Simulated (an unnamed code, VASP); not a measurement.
# Pb: VASP beside the unnamed code

INCAR

```
PREC = Accurate
ENCUT = 500
EDIFF = 1E-7
ISMEAR = 0
SIGMA = 0.1
LREAL = False
LASPH = True
NELM = 120
ALGO = Normal
ISIF = 3
LWAVE = False
LCHARG = False
GGA = PS
IBRION = 2
NSW = 80
EDIFFG = -0.05
GGA_COMPAT = False
NELMIN = 4
```

File KPOINTS:

```
regular mesh
0
Gamma
  8 8 8
```

File POSCAR:

```
Pb
1.0
    0.0000000000      1.9610803102      1.9610803102
    1.9610803102      0.0000000000      1.9610803102
    1.9610803102      1.9610803102      0.0000000000
Pb
1
Direct
    0.0000000000      0.0000000000      0.0000000000
```

Input for the unnamed code:

```yaml
crystal:
  lattice:
    - [0.0, 1.9610803102, 1.9610803102]
    - [1.9610803102, 0.0, 1.9610803102]
    - [1.9610803102, 1.9610803102, 0.0]
  atoms:
    - { symbol: Pb, position: [0.0, 0.0, 0.0] }
basis:
  ecutwfc: 420
kpoints:
  mp_grid: { grid: [8, 8, 8] }
hamiltonian:
  xc: pbesol
scf:
  occupations: { method: gaussian, width: 0.1 }
output:
  forces: true
  stress: true
  eigenvalues: true
relax:
  adjacent_minimum: "off"
  f_tol: 0.05
  max_steps: 60
  cell: { stress_tol: 0.5 }
```

Alike in both runs: task relaxation of cell and atoms; functional PBEsol; k mesh 8 × 8 × 8; occupations gaussian, width 0.1 eV; no spin polarisation.

|  | VASP | unnamed code |
| --- | --- | --- |
| version | VASP 6.6.1 | unnamed code |
| potentials or method | VASP PAW PBE potentials, release 64 (Pb_d), cutoff 500 eV | scalar-relativistic, plane waves, PAW |
| valence electrons in the cell | 14 | 14 |

The unnamed code gave:

```
gap on the k mesh at the Fermi level, each at its own relaxed structure (eV) : none
relaxed volume (Å³/atom)                                                     : 30.12
relaxed cell length with the largest relative difference (Å)                 : 3.492
```

Problem. Which values does VASP return?

Solution. gap on the k mesh at the Fermi level, each at its own relaxed structure (eV): none; relaxed volume (Å³/atom): 29.59; relaxed cell length with the largest relative difference (Å): 3.472.

VASP's potentials were made for PBE, not for PBEsol. A gap of «none» marks a metal or a gap that the smearing closes.

Spin-orbit coupling is off throughout. Noted on VASP's run: the volume moved by over 15 %.

Run times:

- unnamed code: 5.7 s of wall time on 1 thread of an Arm Neoverse V2, started by `dft run input.yaml --threads 1 --pin off --max-ram 2560MiB --backend cpu --events-out ev --progress --plain --runs-dir out`.

Each run was timed once on a host shared with other jobs, which can slow it. The unnamed code's time covers its whole relaxation, of 11 steps. The unnamed code was a development build. These times show the scale of the cost.
